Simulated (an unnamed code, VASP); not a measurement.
# Two plane-wave programs on SnBrCl3

Contents of INCAR:

```
ALGO = Normal
EDIFF = 1E-7
EDIFFG = -0.04
ENCUT = 600
GGA = PE
IBRION = 2
ISIF = 3
ISMEAR = 0
LASPH = T
LCHARG = F
LREAL = F
LWAVE = F
NELM = 100
NSW = 90
PREC = Accurate
SIGMA = 0.1
```

File KPOINTS:

```
k-points
0
Gamma
  4 4 4
```

File POSCAR:

```
SnBrCl3
1.0
    4.8173188100      0.0000000000      0.0000000000
    0.0000000000      4.8173188100      0.0000000000
    0.0000000000      0.0000000000      6.3423505000
Sn Br Cl
1 1 3
Direct
    0.5000000000      0.5000000000      0.6952151100
    0.0000000000      0.0000000000      0.9733234000
    0.5000000000      0.0000000000      0.1952777100
    0.0000000000      0.5000000000      0.1952777100
    0.0000000000      0.0000000000      0.5491080900
```

Input for the unnamed code:

```yaml
crystal:
  lattice:
    - [4.81731881, 0.0, 0.0]
    - [0.0, 4.81731881, 0.0]
    - [0.0, 0.0, 6.3423505]
  atoms:
    - { symbol: Sn, position: [0.5, 0.5, 0.69521511] }
    - { symbol: Br, position: [0.0, 0.0, 0.9733234] }
    - { symbol: Cl, position: [0.5, 0.0, 0.19527771] }
    - { symbol: Cl, position: [0.0, 0.5, 0.19527771] }
    - { symbol: Cl, position: [0.0, 0.0, 0.54910809] }
basis:
  ecutwfc: 420
kpoints:
  mp_grid: { grid: [4, 4, 4] }
hamiltonian:
  xc: pbe
scf:
  occupations: { method: gaussian, width: 0.1 }
  lower_state_search: "off"
output:
  forces: true
  stress: true
  eigenvalues: true
relax:
  adjacent_minimum: "off"
  f_tol: 0.04
  max_steps: 70
  cell: { stress_tol: 0.4 }
```

Change from the starting cell: species swapped into the LaSiPt3 type (P4mm, No. 99).

Alike in both runs: task relaxation of cell and atoms; functional PBE; k mesh 4 × 4 × 4; occupations gaussian, width 0.1 eV; no spin polarisation.

|  | VASP | unnamed code |
| --- | --- | --- |
| version | VASP 6.6.1 | unnamed code |
| potentials or method | VASP PAW PBE potentials, release 64 (Sn_d, Br, Cl) | scalar-relativistic, plane waves, PAW |
| plane-wave cutoff (eV) | 600 | 420 |
| valence electrons in the cell | 42 | 42 |

```csv
,VASP,unnamed code,unnamed code less VASP
"gap on the k mesh at the Fermi level, each at its own relaxed structure (eV)",1.69,1.66,-0.038
relaxed volume (Å³/atom),38.18,38.15,-0.022
relaxed length of the cell vector where the two differ most in proportion (Å),7.982,8.035,+0.0530
```

Noted on VASP's run: the volume moved by over 15 %.

Run times:

- unnamed code: 120 s of wall time on 1 thread of an Intel Xeon Platinum 8488C (Sapphire Rapids), started by `dft run input.yaml --threads 1 --pin off --max-ram 2560MiB --backend cpu --events-out ev --progress --plain --runs-dir out`.

Each time is that of a single run on a host shared with other jobs, which can slow it. The unnamed code's time covers its whole relaxation, of 19 steps. The unnamed code was a development build.
